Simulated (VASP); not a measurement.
The system is AlP.

```xyz
2
Lattice="0.0000 2.5807 2.5807 2.5807 0.0000 2.5807 2.5807 2.5807 0.0000" Properties=species:S:1:pos:R:3 pbc="T T T"
Al    0.0000    0.0000    0.0000
P     1.2903    1.2903    1.2903
```

Program: VASP 6.6.1. Alike in all runs: task single point; level PBE; potentials or basis VASP PAW PBE potentials, release 64 (Al, P); no spin polarisation; cell as given; cutoff (eV) 500; smearing gaussian 0.01 eV.

Task: Order these runs on this cell by their band gap on the k mesh, lowest first.
A. k mesh 2 × 2 × 2
B. k mesh 4 × 4 × 4
C. k mesh 3 × 3 × 3

Result: A (0.97 eV), B (1.16 eV), C (1.96 eV).

Caveats: all runs use coarse meshes.

A k mesh can miss the band edges, odd and even meshes differently.

Cost: 3 timed runs behind this (PBE single point; inputs of 2 atoms) took 3 to 4.8 s of wall time each, on one MPI rank of AMD EPYC 7R43 (Zen 3). Launch command: `mpirun -np 1 vasp_std > vasp.out`. The hosts were shared with other jobs.
